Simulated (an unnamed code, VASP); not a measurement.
# Si3Sn: VASP beside the unnamed code

File INCAR:

```
  ALGO = Normal
  EDIFF = 1E-7
  EDIFFG = -0.04
  ENCUT = 600
  GGA = PE
  IBRION = 2
  ISIF = 3
  ISMEAR = 0
  LASPH = True
  LCHARG = False
  LREAL = False
  LWAVE = False
  NELM = 80
  NSW = 90
  PREC = Accurate
  SIGMA = 0.1
```

The input KPOINTS:

```
k-points
0
Gamma
  6 6 4
```

The input POSCAR:

```
Si3Sn
1.0
    3.7345493500      0.0000000000      0.0000000000
    0.0000000000      3.7345493500      0.0000000000
    0.0000000000      0.0000000000      5.2814503400
Si Sn
3 1
Direct
    0.5000000000      0.0000000000      0.2500000000
    0.0000000000      0.5000000000      0.7500000000
    0.5000000000      0.5000000000      0.0000000000
    0.0000000000      0.0000000000      0.5000000000
```

Input for the unnamed code:

```yaml
crystal:
  lattice:
    - [3.73454935, 0.0, 0.0]
    - [0.0, 3.73454935, 0.0]
    - [0.0, 0.0, 5.28145034]
  atoms:
    - { symbol: Si, position: [0.5, 0.0, 0.25] }
    - { symbol: Si, position: [0.0, 0.5, 0.75] }
    - { symbol: Si, position: [0.5, 0.5, 0.0] }
    - { symbol: Sn, position: [0.0, 0.0, 0.5] }
basis:
  ecutwfc: 420
kpoints:
  mp_grid: { grid: [6, 6, 4] }
hamiltonian:
  xc: pbe
scf:
  occupations: { method: gaussian, width: 0.1 }
  lower_state_search: "off"
output:
  forces: true
  stress: true
  eigenvalues: true
relax:
  adjacent_minimum: "off"
  f_tol: 0.04
  max_steps: 70
  cell: { stress_tol: 0.4 }
```

Alike in both runs: task relaxation of cell and atoms; functional PBE; k mesh 6 × 6 × 4; occupations gaussian, width 0.1 eV; no spin polarisation.

```csv
,VASP,unnamed code
version,VASP 6.6.1,unnamed code
potentials or method,"VASP PAW PBE potentials, release 64 (Si, Sn_d), cutoff 600 eV","scalar-relativistic, plane waves, PAW"
valence electrons in the cell,26,26
```

The unnamed code gave:

```
gap on the k mesh at the Fermi level, each at its own relaxed structure (eV) : 0.23
relaxed volume (Å³/atom)                                                     : 23.84
relaxed cell length with the largest relative difference (Å)                 : 4.061
```

Problem. Estimate VASP's values.

Solution. gap on the k mesh at the Fermi level, each at its own relaxed structure (eV): 0.24; relaxed volume (Å³/atom): 23.92; relaxed cell length with the largest relative difference (Å): 4.067.

Noted on VASP's run: the volume moved by over 15 %.

How long it took:

- unnamed code: 54 s of wall time on 1 thread of an Intel Xeon at 2.5 GHz (Skylake/Cascade Lake), started by `dft run input.yaml --threads 1 --pin off --max-ram 2560MiB --backend cpu --events-out ev --progress --plain --runs-dir out`.

Each run was timed once on a shared host, so it is rough. The unnamed code's time covers its whole relaxation, of 6 steps. The unnamed code was a development build. These times show the scale of the cost.
